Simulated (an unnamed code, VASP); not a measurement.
## Sr3Bi: VASP beside the unnamed code

```
CELL_PARAMETERS angstrom
4.74806 0.00000 0.00000
-2.37403 4.11194 0.00000
0.00000 0.00000 10.85397
ATOMIC_POSITIONS crystal
Sr 0.66667 0.33333 0.50000
Sr 0.33333 0.66667 0.17352
Sr 0.33333 0.66667 0.82648
Bi 0.66667 0.33333 0.00000
```

Change from the starting cell: species swapped into the ZnCu3 type (P-6m2, No. 187).

Alike in both runs: functional PBE; k mesh 6 × 6 × 2; occupations gaussian, width 0.1 eV; no spin polarisation.

The unnamed code relaxed the structure, and its values are those at the end. VASP's run is a single point on that final structure, the one shown.

|  | VASP | unnamed code |
| --- | --- | --- |
| version | VASP 6.6.1 | unnamed code |
| potentials or method | VASP PAW PBE potentials, release 64 (Sr_sv, Bi_d) | scalar-relativistic, plane waves, PAW |
| plane-wave cutoff (eV) | 520 | 420 |
| valence electrons in the cell | 45 | 45 |

```csv
,VASP,unnamed code,unnamed code less VASP
gap on the k mesh at the Fermi level (eV),none,none,-
pressure (GPa),0.2,0.2,0.00
rms of the force components (eV/Å),0.012,0.008,-0.0046
```

A gap of «none» marks a metal or a gap that the smearing closes. With one functional, cell and mesh, what is left measures potentials, basis and numerics.

Spin-orbit coupling is off throughout.

How long it took:

|  | VASP | unnamed code |
| --- | --- | --- |
| wall time | not given | 105 s |
| run on | 1 core | 1 thread |
| processor | Intel Xeon 6975P-C (Granite Rapids) | Arm Neoverse V1 |
| launch command | `mpirun -np 1 vasp_std > vasp.out` | `dft run input.yaml --threads 1 --pin off --max-ram 2560MiB --backend cpu --events-out ev --progress --plain --runs-dir out` |

Each run was timed once on a shared host, so it is rough. The unnamed code's time covers its whole relaxation, of 17 steps. The unnamed code was a development build.
